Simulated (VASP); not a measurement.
# Si3B5 in VASP: notebook

The runs below take Si3B5 through single point, with PBE.

Everything below comes from runs of VASP 6.6.1. Logs are shortened: lines on timing, memory, paths and dates and some standing lists are left out, and cuts for length are marked.

### Step 1. The cell of the first run

The structure is hexagonal, space group P-62m (No. 189). Conventional cell: a = 5.088 Å, b = 5.088 Å, c = 4.578 Å, α = 90.00°, β = 90.00°, γ = 120.00°. Within 2.8 Å of Si (site symmetry m2m) lie 4 B at 2.08 Å and 4 Si at 2.54 Å. Within 2.2 Å of B (site symmetry 3) lie 1 B at 1.63 Å and 3 Si at 2.08 Å. B (site symmetry -62m) has 12 B at 3.05 Å and 12 Si at 3.41 to 3.43 Å within 4.0 Å.

The cell was generated, and may not be a known phase.

### Step 2. Single point, PBE

File INCAR:

```
SYSTEM = Si3B5
  PREC = Accurate
  ENCUT = 500
  EDIFF = 1E-6
  ISMEAR = 0
  SIGMA = 0.2
  LREAL = .FALSE.
  LASPH = .TRUE.
  NELM = 120
  ALGO = Normal
  ISIF = 2
  LWAVE = .FALSE.
  LCHARG = .FALSE.
  GGA = PE
  NBANDS = 24
  GGA_COMPAT = .FALSE.
```

File KPOINTS:

```
regular mesh
0
G
  5 5 2
  0 0 0
```

File POSCAR:

```
Si3B5
1.0
    5.0882216614      0.0000000000      0.0000000000
   -2.5441108307      4.4065292189      0.0000000000
    0.0000000000      0.0000000000      4.5776625029
Si B
3 5
Direct
    0.4970667149      0.0000000000      0.0000000000
    0.0000000000      0.4970667149      0.0000000000
    0.5029332851      0.5029332851      0.0000000000
    0.3333333333      0.6666666667      0.6785288093
    0.3333333333      0.6666666667      0.3214711907
    0.6666666667      0.3333333333      0.3214711907
    0.6666666667      0.3333333333      0.6785288093
    0.0000000000      0.0000000000      0.5000000000
```

Potentials or basis: VASP PAW PBE potentials, release 64 (Si, B).

Command:

```sh
cat potpaw_PBE.64/Si/POTCAR potpaw_PBE.64/B/POTCAR > POTCAR
mpirun -np 1 vasp_std > vasp.out
```

OUTCAR:

```text
SYSTEM = Si3B5
   PREC = Accurate
   ENCUT = 500
   EDIFF = 1E-6
   ISMEAR = 0
   LREAL = .FALSE.
   LASPH = .TRUE.
   NELM = 120
   ISIF = 2
   GGA = PE

 ion  position               nearest neighbor table
   1  0.497  0.000  0.000-   4 2.08   5 2.08   6 2.08   7 2.08   2 2.54   3 2.54   3 2.54   2 2.54

   2  0.000  0.497  0.000-   6 2.08   7 2.08   4 2.08   5 2.08   3 2.54   3 2.54   1 2.54   1 2.54

   3  0.503  0.503  0.000-   4 2.08   5 2.08   6 2.08   7 2.08   2 2.54   2 2.54   1 2.54   1 2.54

   4  0.333  0.667  0.679-   5 1.63   2 2.08   1 2.08   3 2.08
   5  0.333  0.667  0.321-   4 1.63   2 2.08   1 2.08   3 2.08
   6  0.667  0.333  0.321-   7 1.63   2 2.08   1 2.08   3 2.08
   7  0.667  0.333  0.679-   6 1.63   2 2.08   1 2.08   3 2.08
   8  0.000  0.000  0.500-

  LATTYP: Found a hexagonal cell.
 ALAT       =     5.0882216614
 C/A-ratio  =     0.8996586249

  Lattice vectors:

 A1 = (   5.0882216614,   0.0000000000,   0.0000000000)
 A2 = (  -2.5441108307,   4.4065292189,   0.0000000000)
 A3 = (   0.0000000000,   0.0000000000,   4.5776625029)

Analysis of symmetry for initial positions (statically):
=====================================================================
 Subroutine PRICEL returns:
 Original cell was already a primitive cell.

 Routine SETGRP: Setting up the symmetry group for a
 hexagonal supercell.

 Subroutine GETGRP returns: Found 12 space group operations
 (whereof 12 operations were pure point group operations)
 out of a pool of 24 trial point group operations.

The static configuration has the point symmetry D_3h.

Analysis of symmetry for dynamics (positions and initial velocities):
=====================================================================
 Subroutine PRICEL returns:
 Original cell was already a primitive cell.

 Routine SETGRP: Setting up the symmetry group for a
 hexagonal supercell.

 Subroutine GETGRP returns: Found 12 space group operations
 (whereof 12 operations were pure point group operations)
 out of a pool of 24 trial point group operations.

The dynamic configuration has the point symmetry D_3h.

 Subroutine INISYM returns: Found 12 space group operations
 (whereof 12 operations are pure point group operations),
 and found     1 'primitive' translations

----------------------------------------------------------------------------------------

                                     Primitive cell

  volume of cell :     102.6376

  direct lattice vectors                    reciprocal lattice vectors
     5.088221661  0.000000000  0.000000000     0.196532318  0.113467987  0.000000000
    -2.544110831  4.406529219  0.000000000     0.000000000  0.226935974  0.000000000
     0.000000000  0.000000000  4.577662503     0.000000000  0.000000000  0.218452103

  length of vectors
     5.088221661  5.088221661  4.577662503     0.226935974  0.226935974  0.218452103

  position of ions in fractional coordinates (direct lattice)
     0.497066715  0.000000000  0.000000000
     0.000000000  0.497066715  0.000000000
     0.502933285  0.502933285  0.000000000
     0.333333333  0.666666667  0.678528809
     0.333333333  0.666666667  0.321471191
     0.666666667  0.333333333  0.321471191
     0.666666667  0.333333333  0.678528809
     0.000000000  0.000000000  0.500000000

  ion indices of the primitive-cell ions
   primitive index   ion index
                 1           1
                 2           2
                 3           3
                 4           4
                 5           5
                 6           6
                 7           7
                 8           8

----------------------------------------------------------------------------------------

 KPOINTS: regular mesh

Automatic generation of k-mesh.
 Grid dimensions read from file:
 generate k-points for:    5    5    2

 Generating k-lattice:

  Cartesian coordinates                     Fractional coordinates (reciprocal lattice)
     0.039306464  0.022693597  0.000000000     0.200000000  0.000000000  0.000000000
     0.000000000  0.045387195  0.000000000     0.000000000  0.200000000  0.000000000
     0.000000000  0.000000000  0.109226051     0.000000000  0.000000000  0.500000000

  Length of vectors
     0.045387195  0.045387195  0.109226051

  Shift w.r.t. Gamma in fractional coordinates (k-lattice)
     0.000000000  0.000000000  0.000000000

 Subroutine IBZKPT returns following result:
 ===========================================

 Found     10 irreducible k-points:

 Following reciprocal coordinates:
            Coordinates               Weight
  0.000000  0.000000  0.000000      1.000000
  0.200000  0.000000  0.000000      6.000000
  0.400000  0.000000  0.000000      6.000000
  0.200000  0.200000  0.000000      6.000000
  0.400000  0.200000  0.000000      6.000000
  0.000000  0.000000  0.500000      1.000000
  0.200000  0.000000  0.500000      6.000000
  0.400000  0.000000  0.500000      6.000000
  0.200000  0.200000  0.500000      6.000000
  0.400000  0.200000  0.500000      6.000000
   k-points           NKPTS =     10   k-points in BZ     NKDIM =     10   number of bands    NBANDS=     24
   number of dos      NEDOS =    301   number of ions     NIONS =      8
   total plane-waves  NPLWV =  57600
   dimension x,y,z NGX =    40 NGY =   40 NGZ =   36
   dimension x,y,z NGXF=    80 NGYF=   80 NGZF=   72
   ions per type =               3   5
   NGX,Y,Z   is equivalent  to a cutoff of  13.07, 13.07, 13.07 a.u.
   NGXF,Y,Z  is equivalent  to a cutoff of  26.14, 26.14, 26.15 a.u.
 SYSTEM =  Si3B5
   PREC   = accura    normal or accurate (medium, high low for compatibility)
   ISTART =      0    job   : 0-new  1-cont  2-samecut
   ICHARG =      2    charge: 1-file 2-atom 10-const
   ISPIN  =      1    spin polarized calculation?
   LNONCOLLINEAR =      F non collinear calculations
   LSORBIT =      F    spin-orbit coupling
   LASPH  =      T    aspherical Exc in radial PAW
   ENCUT  =  500.0 eV  36.75 Ry    6.06 a.u.   9.28  9.28  8.35*2*pi/ulx,y,z
   NELM   =    120;   NELMIN=  2; NELMDL= -5     # of ELM steps
   EDIFF  = 0.1E-05   stopping-criterion for ELM
   LREAL  =      F    real-space projection
   EDIFFG = 0.1E-04   stopping-criterion for IOM
   NSW    =      0    number of steps for IOM
   IBRION =     -1    ionic relax: 0-MD 1-quasi-New 2-CG
   NFREE  =      0    steps in history (QN), initial steepest desc. (CG)
   ISIF   =      2    stress and relaxation
   ISYM   =      2    0-nonsym 1-usesym 2-fastsym
   POTIM  = 0.5000    time-step for ionic-motion
   TEBEG  =    0.0;   TEEND  =   0.0 temperature during run
   PSTRESS=    0.0 pullay stress
   NELECT =      27.0000    total number of electrons
   NUPDOWN=      -1.0000    fix difference up-down
   EMIN   =  10.00;   EMAX   =-10.00  energy-range for DOS
   EFERMI =   0.00;   METHOD = LEGACY
   ISMEAR =     0;   SIGMA  =   0.20  broadening in eV -4-tet -1-fermi 0-gaus
   EFERMI_NEDOS =   21; number of points for ismear=-14 and -15
   IALGO  =     38    algorithm
   IMIX   =      4    mixing-type and parameters
     AMIX     =   0.40;   BMIX     =  1.00
     AMIX_MAG =   1.60;   BMIX_MAG =  1.00
  volume/ion in A,a.u.               =      12.83        86.58
  Fermi-wavevector in a.u.,A,eV,Ry     =   1.048964  1.982255 14.970838  1.100326
  Thomas-Fermi vector in A             =   2.183907
   LORBIT       =      0    0 simple, 1 ext, 2 COOP (PROOUT), +10 PAW based schemes
   GGA     = PE    functional components
   LHFCALC =     F    Hartree Fock is set to
   AEXX    =    0.0000 exact exchange contribution
   IVDW    =     0    specifies the selected vdW correction
   LEPSILON=     F    determine dielectric tensor
   LRPA    =     F    only Hartree local field effects (RPA)
 non-spin polarized calculation
 Gauss-broadening in eV      SIGMA  =   0.20
  energy-cutoff  :      500.00
  volume of cell :      102.64
 maximum number of plane-waves:      2633
 NGX is ok and might be reduce to    40

 number of electron      27.0000000 magnetization

 Free energy of the ion-electron system (eV)
  ---------------------------------------------------
  ext. energy  EPLUGINS =         0.00000000
  ---------------------------------------------------
  free energy    TOTEN  =       -39.98731719 eV

  energy without entropy =      -39.91562856  energy(sigma->0) =      -39.95147287

 E-fermi :   5.7636     XC(G=0): -10.1950

 val. band max:        5.1245687578   @ k =   0.4000   0.2000   0.5000
 cond. band min:       5.7704089159   @ k =   0.2000   0.2000   0.0000
 fundamental gap:      0.6458401581
 Fermi energy:         5.7635680064

 k-point     1 :       0.0000    0.0000    0.0000
  band No.  band energies     occupation
      1      -8.4166      2.00000
      2      -4.1157      2.00000
      3      -1.8529      2.00000
      4      -1.8170      2.00000
      5      -1.3509      2.00000
      6      -1.3509      2.00000
[... 16 lines left out ...]
     23       9.2777      0.00000
     24      13.8058      0.00000

 k-point     2 :       0.2000    0.0000    0.0000
  band No.  band energies     occupation
      1      -8.1943      2.00000
      2      -4.8987      2.00000
      3      -1.6953      2.00000
      4      -1.6862      2.00000
      5      -1.6521      2.00000
      6      -1.0186      2.00000
[... 16 lines left out ...]
     23       9.3407      0.00000
     24      12.1641      0.00000

 k-point     3 :       0.4000    0.0000    0.0000
  band No.  band energies     occupation
      1      -7.6136      2.00000
      2      -6.0810      2.00000
      3      -2.0732      2.00000
      4      -1.5938      2.00000
      5      -1.1269      2.00000
      6      -0.9824      2.00000
[... 16 lines left out ...]
     23      10.1410      0.00000
     24      11.0635      0.00000

 k-point     4 :       0.2000    0.2000    0.0000
  band No.  band energies     occupation
      1      -7.7749      2.00000
      2      -5.7872      2.00000
      3      -2.5693      2.00000
      4      -1.2731      2.00000
      5      -1.2289      2.00000
      6      -0.2274      2.00000
[... 16 lines left out ...]
     23      10.1337      0.00000
     24      10.6864      0.00000

 k-point     5 :       0.4000    0.2000    0.0000
  band No.  band energies     occupation
      1      -7.2311      2.00000
      2      -6.5504      2.00000
      3      -2.9566      2.00000
      4      -0.7829      2.00000
      5      -0.7810      2.00000
      6      -0.4765      2.00000
[... 16 lines left out ...]
     23      10.2868      0.00000
     24      10.3170      0.00000

 k-point     6 :       0.0000    0.0000    0.5000
  band No.  band energies     occupation
      1      -7.9021      2.00000
      2      -4.9843      2.00000
      3      -3.7597      2.00000
      4      -1.0515      2.00000
      5      -0.5190      2.00000
      6      -0.5190      2.00000
[... 16 lines left out ...]
     23      13.1306      0.00000
     24      13.1307      0.00000

 k-point     7 :       0.2000    0.0000    0.5000
  band No.  band energies     occupation
      1      -7.6847      2.00000
      2      -4.7647      2.00000
      3      -4.4743      2.00000
      4      -1.7168      2.00000
      5      -0.8508      2.00000
      6      -0.1535      2.00000
[... 16 lines left out ...]
     23      12.4608      0.00000
     24      12.7762      0.00000

 k-point     8 :       0.4000    0.0000    0.5000
  band No.  band energies     occupation
      1      -7.1228      2.00000
      2      -5.5968      2.00000
      3      -4.1736      2.00000
      4      -2.8276      2.00000
      5      -1.2215      2.00000
      6      -0.1656      2.00000
[... 16 lines left out ...]
     23      11.8425      0.00000
     24      12.7456      0.00000

 k-point     9 :       0.2000    0.2000    0.5000
  band No.  band energies     occupation
      1      -7.2763      2.00000
      2      -5.3295      2.00000
      3      -4.3470      2.00000
      4      -2.4916      2.00000
      5      -1.5215      2.00000
      6      -0.4039      2.00000
[... 16 lines left out ...]
     23      11.6077      0.00000
     24      12.3538      0.00000

 k-point    10 :       0.4000    0.2000    0.5000
  band No.  band energies     occupation
      1      -6.7521      2.00000
      2      -6.0688      2.00000
      3      -3.7868      2.00000
      4      -3.2135      2.00000
      5      -1.8674      2.00000
      6      -0.8567      2.00000
[... 16 lines left out ...]
     23      10.8348      0.00000
     24      12.4987      0.00000

------------------------ aborting loop because EDIFF is reached ----------------------------------------

  FORCE on cell =-STRESS in cart. coord.  units (eV):
  Direction    XX          YY          ZZ          XY          YZ          ZX
  --------------------------------------------------------------------------------------
  -------------------------------------------------------------------------------------
  Total       -0.0093874     -0.0093874     -0.0693983     -0.0000000      0.0000000      0.0000000
  in kB       -0.1465373     -0.1465373     -1.0833103     -0.0000000      0.0000000      0.0000000
  external PRESSURE =      -0.4587950 kB  Pullay stress =       0.0000000 kB

 VOLUME and BASIS-vectors are now :
 -----------------------------------------------------------------------------
  energy-cutoff  :      500.00
  volume of cell :      102.64
      direct lattice vectors                 reciprocal lattice vectors
     5.088221661  0.000000000  0.000000000     0.196532318  0.113467987  0.000000000
    -2.544110831  4.406529219  0.000000000     0.000000000  0.226935974  0.000000000
     0.000000000  0.000000000  4.577662503     0.000000000  0.000000000  0.218452103

 POSITION                                       TOTAL-FORCE (eV/Angst)
 -----------------------------------------------------------------------------------
      2.52919      0.00000      0.00000         0.006494     -0.000000      0.000000
     -1.26459      2.19034      0.00000        -0.003247      0.005624      0.000000
      1.27952      2.21619      0.00000        -0.003247     -0.005624     -0.000000
     -0.00000      2.93769      3.10608        -0.000000      0.000000      0.030309
     -0.00000      2.93769      1.47159        -0.000000     -0.000000     -0.030309
      2.54411      1.46884      1.47159        -0.000000     -0.000000     -0.030309
      2.54411      1.46884      3.10608        -0.000000      0.000000      0.030309
      0.00000      0.00000      2.28883        -0.000000      0.000000      0.000000
 -----------------------------------------------------------------------------------
    total drift:                               -0.000000     -0.000000      0.000000

  FREE ENERGIE OF THE ION-ELECTRON SYSTEM (eV)
  ---------------------------------------------------
  free  energy   TOTEN  =       -39.9873171873 eV

  energy  without entropy=      -39.9156285600  energy(sigma->0) =      -39.95147287
```

Run time: 57 s. Hardware: 1 thread of Intel Xeon 8481C, shared host; peak memory 0.23 GiB.

What came out:

```yaml
Free_energy: -39.9873 eV
Pressure: 0.0 GPa
Largest_force: 0.030 eV/Å
Band_gap_on_the_k_mesh: zero (an odd number of electrons rules out a gap without spin polarisation)
```

Forces in eV/Å, atoms in the order of the input:
```
Si   0.006  0.000  0.000
Si  -0.003  0.006  0.000
Si  -0.003 -0.006  0.000
B    0.000  0.000  0.030
B    0.000  0.000 -0.030
B    0.000  0.000 -0.030
B    0.000  0.000  0.030
B    0.000  0.000  0.000
```

Levels at points of the mesh, in eV from the Fermi level:
| k point | band 11 | band 12 | band 13 | band 14 | band 15 | band 16 |
| --- | --- | --- | --- | --- | --- | --- |
| (0.00, 0.00, 0.00) | -3.49 | -1.75 | -1.75 | 0.99 | 1.17 | 1.17 |
| (0.00, 0.00, 0.50) | -3.69 | -3.02 | -2.02 | -2.02 | -1.08 | -1.05 |

Caveat: the k points lie up to 0.69 Å⁻¹ apart, too coarse for converged energies and pressures of a metal; an odd number of electrons without spin polarisation forces a metal; a magnetic or distorted state may lie lower.

### Step 3. Single point, PBE

This run uses another cell than the first one, of 15.12 Å³/atom.

File INCAR:

```
SYSTEM = Si3B5
PREC = Accurate ; ENCUT = 500
EDIFF = 1E-6 ; ISMEAR = 0
SIGMA = 0.2 ; LREAL = .False.
LASPH = .True. ; NELM = 120
ALGO = Normal ; ISIF = 2
LWAVE = .False. ; LCHARG = .False.
GGA = PE ; NBANDS = 24
GGA_COMPAT = .False.
```

File KPOINTS:

```
regular mesh
0
Gamma
  4 4 3
  0 0 0
```

File POSCAR:

```
Si3B5
1.0
    5.4401205103      0.0000000000      0.0000000000
   -2.7200602551      4.7112825615      0.0000000000
    0.0000000000      0.0000000000      4.7188375733
Si B
3 5
Direct
    0.5000000000      0.0000000000      0.0000000000
    0.0000000000      0.5000000000      0.0000000000
    0.5000000000      0.5000000000      0.0000000000
    0.5000000000      0.0000000000      0.5000000000
    0.0000000000      0.5000000000      0.5000000000
    0.5000000000      0.5000000000      0.5000000000
    0.3333333333      0.6666666667      0.5000000000
    0.6666666667      0.3333333333      0.5000000000
```

Potentials or basis: VASP PAW PBE potentials, release 64 (Si, B).

Command:

```sh
cat potpaw_PBE.64/Si/POTCAR potpaw_PBE.64/B/POTCAR > POTCAR
mpirun -np 1 vasp_std > vasp.out
```

Run time: 24 s. Hardware: 1 thread of Intel Xeon 8481C, shared host; peak memory 0.22 GiB.

It converged, with:

```
Free energy            : -43.3805 eV
Pressure               : 0.0 GPa
Band gap on the k mesh : zero (an odd number of electrons rules out a gap without spin polarisation)
```

Stress tensor (GPa, compression positive):
```
-0.03  0.00  0.00
 0.00 -0.03  0.00
 0.00  0.00  0.16
```

Levels at points of the mesh, in eV from the Fermi level:
```csv
k point,band 9,band 10,band 11,band 12,band 13,band 14,band 15,band 16,band 17,band 18
"(0.00, 0.00, 0.00)",-3.22,-2.21,-2.21,-1.96,-1.96,-0.98,-0.98,-0.46,2.42,2.51
"(0.50, 0.00, 0.00)",-4.20,-3.60,-2.82,-2.07,-2.05,0.03,0.13,1.49,2.14,2.52
```

Caveat: the k points lie up to 0.44 Å⁻¹ apart, too coarse for converged energies and pressures of a metal; an odd number of electrons without spin polarisation forces a metal; a magnetic or distorted state may lie lower.

The gap in the log of VASP goes by the Fermi energy; the results here count the filled bands.